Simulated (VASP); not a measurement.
# AlIn2Sb3 (P4/mmm) in VASP: further runs

The runs below take AlIn2Sb3 through single point, relaxation of cell and atoms, with PBE.

Program: VASP 6.6.1. These are calculated values, not measurements. Logs are shortened: lines on timing, memory, paths and dates and some standing lists are left out, and cuts for length are marked.

## (1) The cell of the first run

Symmetry: P4/mmm, No. 123, tetragonal system. The conventional cell has a = 5.643 Å, b = 5.643 Å, c = 5.724 Å, α = 90.00°, β = 90.00°, γ = 90.00°. Al (site symmetry 4/mmm) has 4 In at 2.82 Å and 2 Sb at 2.86 Å within 3.7 Å. Within 3.7 Å of In (site symmetry mmm) lie 2 Al at 2.82 Å and 2 Sb at 2.82 Å. Sb (site symmetry 4/mmm) has 2 Al at 2.86 Å within 3.8 Å. Sb (site symmetry 4/mmm) has 4 In at 2.82 Å and 2 Sb at 2.86 Å within 3.7 Å. Within 3.8 Å of Sb (site symmetry 4/mmm) lie 2 Sb at 2.86 Å.

The cell was generated, and may not be a known phase.

## (2) Single point, PBE

Contents of INCAR:

```
SYSTEM = AlIn2Sb3
  PREC = Accurate
  ENCUT = 520
  EDIFF = 1E-6
  ISMEAR = 0
  SIGMA = 0.1
  LREAL = .FALSE.
  LASPH = .TRUE.
  NELM = 100
  ALGO = Normal
  ISIF = 2
  LWAVE = .FALSE.
  LCHARG = .FALSE.
  GGA = PE
  NBANDS = 31
```

Contents of KPOINTS:

```
regular mesh
0
G
  4 4 4
  0 0 0
```

Contents of POSCAR:

```
AlIn2Sb3
1.0
    5.6428607300      0.0000000000      0.0000000000
    0.0000000000      5.6428607300      0.0000000000
    0.0000000000      0.0000000000      5.7242382500
Al In Sb
1 2 3
Direct
    0.0000000000      0.0000000000      0.5000000000
    0.0000000000      0.5000000000      0.5000000000
    0.5000000000      0.0000000000      0.5000000000
    0.0000000000      0.0000000000      0.0000000000
    0.5000000000      0.5000000000      0.5000000000
    0.5000000000      0.5000000000      0.0000000000
```

Potentials or basis: VASP PAW PBE potentials, release 64 (Al, In_d, Sb).

On the command line:

```console
> cat potpaw_PBE.64/Al/POTCAR potpaw_PBE.64/In_d/POTCAR potpaw_PBE.64/Sb/POTCAR > POTCAR
> mpirun -np 1 vasp_std > vasp.out
```

OUTCAR:

```text
SYSTEM = AlIn2Sb3
   PREC = Accurate
   ENCUT = 520
   EDIFF = 1E-6
   ISMEAR = 0
   LREAL = .FALSE.
   LASPH = .TRUE.
   NELM = 100
   ISIF = 2
   GGA = PE

 ion  position               nearest neighbor table
   1  0.000  0.000  0.500-   2 2.82   3 2.82   2 2.82   3 2.82   4 2.86   4 2.86
   2  0.000  0.500  0.500-   1 2.82   5 2.82   1 2.82   5 2.82   3 3.99   3 3.99   3 3.99   3 3.99

   3  0.500  0.000  0.500-   1 2.82   5 2.82   5 2.82   1 2.82   2 3.99   2 3.99   2 3.99   2 3.99

   4  0.000  0.000  0.000-   1 2.86   1 2.86
   5  0.500  0.500  0.500-   2 2.82   3 2.82   3 2.82   2 2.82   6 2.86   6 2.86
   6  0.500  0.500  0.000-   5 2.86   5 2.86

  LATTYP: Found a simple tetragonal cell.
 ALAT       =     5.6428607300
 C/A-ratio  =     1.0144213235

  Lattice vectors:

 A1 = (   5.6428607300,   0.0000000000,   0.0000000000)
 A2 = (   0.0000000000,   5.6428607300,   0.0000000000)
 A3 = (   0.0000000000,   0.0000000000,   5.7242382500)

Analysis of symmetry for initial positions (statically):
=====================================================================
 Subroutine PRICEL returns:
 Original cell was already a primitive cell.

 Routine SETGRP: Setting up the symmetry group for a
 simple tetragonal supercell.

 Subroutine GETGRP returns: Found 16 space group operations
 (whereof 16 operations were pure point group operations)
 out of a pool of 16 trial point group operations.

The static configuration has the point symmetry D_4h.

Analysis of symmetry for dynamics (positions and initial velocities):
=====================================================================
 Subroutine PRICEL returns:
 Original cell was already a primitive cell.

 Routine SETGRP: Setting up the symmetry group for a
 simple tetragonal supercell.

 Subroutine GETGRP returns: Found 16 space group operations
 (whereof 16 operations were pure point group operations)
 out of a pool of 16 trial point group operations.

The dynamic configuration has the point symmetry D_4h.

 Subroutine INISYM returns: Found 16 space group operations
 (whereof 16 operations are pure point group operations),
 and found     1 'primitive' translations

----------------------------------------------------------------------------------------

                                     Primitive cell

  volume of cell :     182.2705

  direct lattice vectors                    reciprocal lattice vectors
     5.642860730  0.000000000  0.000000000     0.177215077  0.000000000  0.000000000
     0.000000000  5.642860730  0.000000000     0.000000000  0.177215077  0.000000000
     0.000000000  0.000000000  5.724238250     0.000000000  0.000000000  0.174695734

  length of vectors
     5.642860730  5.642860730  5.724238250     0.177215077  0.177215077  0.174695734

  position of ions in fractional coordinates (direct lattice)
     0.000000000  0.000000000  0.500000000
     0.000000000  0.500000000  0.500000000
     0.500000000  0.000000000  0.500000000
     0.000000000  0.000000000  0.000000000
     0.500000000  0.500000000  0.500000000
     0.500000000  0.500000000  0.000000000

  ion indices of the primitive-cell ions
   primitive index   ion index
                 1           1
                 2           2
                 3           3
                 4           4
                 5           5
                 6           6

----------------------------------------------------------------------------------------

 KPOINTS: regular mesh

Automatic generation of k-mesh.
 Grid dimensions read from file:
 generate k-points for:    4    4    4

 Generating k-lattice:

  Cartesian coordinates                     Fractional coordinates (reciprocal lattice)
     0.044303769  0.000000000  0.000000000     0.250000000  0.000000000  0.000000000
     0.000000000  0.044303769  0.000000000     0.000000000  0.250000000  0.000000000
     0.000000000  0.000000000  0.043673933     0.000000000  0.000000000  0.250000000

  Length of vectors
     0.044303769  0.044303769  0.043673933

  Shift w.r.t. Gamma in fractional coordinates (k-lattice)
     0.000000000  0.000000000  0.000000000

 Subroutine IBZKPT returns following result:
 ===========================================

 Found     18 irreducible k-points:

 Following reciprocal coordinates:
            Coordinates               Weight
  0.000000  0.000000  0.000000      1.000000
  0.250000  0.000000  0.000000      4.000000
  0.500000  0.000000  0.000000      2.000000
  0.250000  0.250000  0.000000      4.000000
  0.500000  0.250000  0.000000      4.000000
  0.500000  0.500000  0.000000      1.000000
[... 10 lines left out ...]
  0.500000  0.250000  0.500000      4.000000
  0.500000  0.500000  0.500000      1.000000
   k-points           NKPTS =     18   k-points in BZ     NKDIM =     18   number of bands    NBANDS=     31
   number of dos      NEDOS =    301   number of ions     NIONS =      6
   total plane-waves  NPLWV =  84672
   dimension x,y,z NGX =    42 NGY =   42 NGZ =   48
   dimension x,y,z NGXF=    84 NGYF=   84 NGZF=   96
   ions per type =               1   2   3
   NGX,Y,Z   is equivalent  to a cutoff of  12.37, 12.37, 13.94 a.u.
   NGXF,Y,Z  is equivalent  to a cutoff of  24.75, 24.75, 27.88 a.u.
 SYSTEM =  AlIn2Sb3
   PREC   = accura    normal or accurate (medium, high low for compatibility)
   ISTART =      0    job   : 0-new  1-cont  2-samecut
   ICHARG =      2    charge: 1-file 2-atom 10-const
   ISPIN  =      1    spin polarized calculation?
   LNONCOLLINEAR =      F non collinear calculations
   LSORBIT =      F    spin-orbit coupling
   LASPH  =      T    aspherical Exc in radial PAW
   ENCUT  =  520.0 eV  38.22 Ry    6.18 a.u.  10.49 10.49 10.64*2*pi/ulx,y,z
   NELM   =    100;   NELMIN=  2; NELMDL= -5     # of ELM steps
   EDIFF  = 0.1E-05   stopping-criterion for ELM
   LREAL  =      F    real-space projection
   EDIFFG = 0.1E-04   stopping-criterion for IOM
   NSW    =      0    number of steps for IOM
   IBRION =     -1    ionic relax: 0-MD 1-quasi-New 2-CG
   NFREE  =      0    steps in history (QN), initial steepest desc. (CG)
   ISIF   =      2    stress and relaxation
   ISYM   =      2    0-nonsym 1-usesym 2-fastsym
   POTIM  = 0.5000    time-step for ionic-motion
   TEBEG  =    0.0;   TEEND  =   0.0 temperature during run
   PSTRESS=    0.0 pullay stress
   NELECT =      44.0000    total number of electrons
   NUPDOWN=      -1.0000    fix difference up-down
   EMIN   =  10.00;   EMAX   =-10.00  energy-range for DOS
   EFERMI =   0.00;   METHOD = LEGACY
   ISMEAR =     0;   SIGMA  =   0.10  broadening in eV -4-tet -1-fermi 0-gaus
   EFERMI_NEDOS =   21; number of points for ismear=-14 and -15
   IALGO  =     38    algorithm
   IMIX   =      4    mixing-type and parameters
     AMIX     =   0.40;   BMIX     =  1.00
     AMIX_MAG =   1.60;   BMIX_MAG =  1.00
  volume/ion in A,a.u.               =      30.38       205.00
  Fermi-wavevector in a.u.,A,eV,Ry     =   1.019343  1.926279 14.137267  1.039060
  Thomas-Fermi vector in A             =   2.152851
   LORBIT       =      0    0 simple, 1 ext, 2 COOP (PROOUT), +10 PAW based schemes
   GGA     = PE    functional components
   LHFCALC =     F    Hartree Fock is set to
   AEXX    =    0.0000 exact exchange contribution
   IVDW    =     0    specifies the selected vdW correction
   LEPSILON=     F    determine dielectric tensor
   LRPA    =     F    only Hartree local field effects (RPA)
 non-spin polarized calculation
 Gauss-broadening in eV      SIGMA  =   0.10
  energy-cutoff  :      520.00
  volume of cell :      182.27
 maximum number of plane-waves:      4945
 NGX is ok and might be reduce to    42

 number of electron      44.0000008 magnetization

 Free energy of the ion-electron system (eV)
  ---------------------------------------------------
  ext. energy  EPLUGINS =         0.00000000
  ---------------------------------------------------
  free energy    TOTEN  =       -18.78665758 eV

  energy without entropy =      -18.77197935  energy(sigma->0) =      -18.77931847

 E-fermi :   5.7869     XC(G=0):  -9.1914

 val. band max:        5.7265695488   @ k =   0.5000   0.0000   0.0000
 cond. band min:       5.8253257363   @ k =   0.5000   0.0000   0.2500
 fundamental gap:      0.0987561875
 Fermi energy:         5.7868512095

 k-point     1 :       0.0000    0.0000    0.0000
  band No.  band energies     occupation
      1      -9.1645      2.00000
      2      -8.9238      2.00000
      3      -8.9110      2.00000
      4      -8.8853      2.00000
      5      -8.8853      2.00000
      6      -8.8741      2.00000
[... 23 lines left out ...]
     30       9.4220      0.00000
     31       9.4917      0.00000

 k-point     2 :       0.2500    0.0000    0.0000
  band No.  band energies     occupation
      1      -9.1173      2.00000
      2      -8.9345      2.00000
      3      -8.9106      2.00000
      4      -8.8873      2.00000
      5      -8.8841      2.00000
      6      -8.8578      2.00000
[... 23 lines left out ...]
     30      10.6453      0.00000
     31      11.1320      0.00000

 k-point     3 :       0.5000    0.0000    0.0000
  band No.  band energies     occupation
      1      -9.0395      2.00000
      2      -8.9883      2.00000
      3      -8.8895      2.00000
      4      -8.8852      2.00000
      5      -8.8828      2.00000
      6      -8.8768      2.00000
[... 23 lines left out ...]
     30      10.5135      0.00000
     31      11.3348      0.00000

 k-point     4 :       0.2500    0.2500    0.0000
  band No.  band energies     occupation
      1      -9.0791      2.00000
      2      -8.9507      2.00000
      3      -8.9050      2.00000
      4      -8.8964      2.00000
      5      -8.8770      2.00000
      6      -8.8633      2.00000
[... 431 lines left out ...]
     30       9.8966      0.00000
     31      11.5415      0.00000

 k-point    17 :       0.5000    0.2500    0.5000
  band No.  band energies     occupation
      1      -9.0145      2.00000
      2      -8.9904      2.00000
      3      -8.9049      2.00000
      4      -8.8864      2.00000
      5      -8.8827      2.00000
      6      -8.8743      2.00000
[... 23 lines left out ...]
     30       9.8457      0.00000
     31      10.6852      0.00000

 k-point    18 :       0.5000    0.5000    0.5000
  band No.  band energies     occupation
      1      -8.9935      2.00000
      2      -8.9935      2.00000
      3      -8.9129      2.00000
      4      -8.8873      2.00000
      5      -8.8873      2.00000
      6      -8.8701      2.00000
[... 23 lines left out ...]
     30       9.2295      0.00000
     31       9.2295      0.00000

------------------------ aborting loop because EDIFF is reached ----------------------------------------

  FORCE on cell =-STRESS in cart. coord.  units (eV):
  Direction    XX          YY          ZZ          XY          YZ          ZX
  --------------------------------------------------------------------------------------
  -------------------------------------------------------------------------------------
  Total        3.6081788      3.6081788      0.7844478      0.0000000      0.0000000      0.0000000
  in kB       31.7162816     31.7162816      6.8953806      0.0000000      0.0000000      0.0000000
  external PRESSURE =      23.4426479 kB  Pullay stress =       0.0000000 kB

 VOLUME and BASIS-vectors are now :
 -----------------------------------------------------------------------------
  energy-cutoff  :      520.00
  volume of cell :      182.27
      direct lattice vectors                 reciprocal lattice vectors
     5.642860730  0.000000000  0.000000000     0.177215077  0.000000000  0.000000000
     0.000000000  5.642860730  0.000000000     0.000000000  0.177215077  0.000000000
     0.000000000  0.000000000  5.724238250     0.000000000  0.000000000  0.174695734

 POSITION                                       TOTAL-FORCE (eV/Angst)
 -----------------------------------------------------------------------------------
      0.00000      0.00000      2.86212         0.000000      0.000000      0.000000
      0.00000      2.82143      2.86212         0.000000      0.000000      0.000000
      2.82143      0.00000      2.86212         0.000000      0.000000      0.000000
      0.00000      0.00000      0.00000         0.000000      0.000000      0.000000
      2.82143      2.82143      2.86212         0.000000      0.000000      0.000000
      2.82143      2.82143      0.00000         0.000000      0.000000      0.000000
 -----------------------------------------------------------------------------------
    total drift:                                0.000000     -0.000000      0.000000

  FREE ENERGIE OF THE ION-ELECTRON SYSTEM (eV)
  ---------------------------------------------------
  free  energy   TOTEN  =       -18.7866575829 eV

  energy  without entropy=      -18.7719793514  energy(sigma->0) =      -18.77931847
```

Run time: 96 s. Hardware: 1 thread of Intel Xeon Platinum 8259CL at 2.50GHz (Skylake/Cascade Lake), shared host; peak memory 0.33 GiB.

Results:

```
Free energy            : -18.7867 eV
Pressure               : 2.3 GPa
Band gap on the k mesh : zero (bands 22 and 23 overlap by 1.99 eV)
```

Caveat: spin-orbit coupling is left out, which moves the levels of the heavy elements.

(Part 1 of 2 ends here.)

The gap in the log of VASP goes by the Fermi energy; the results here count the filled bands.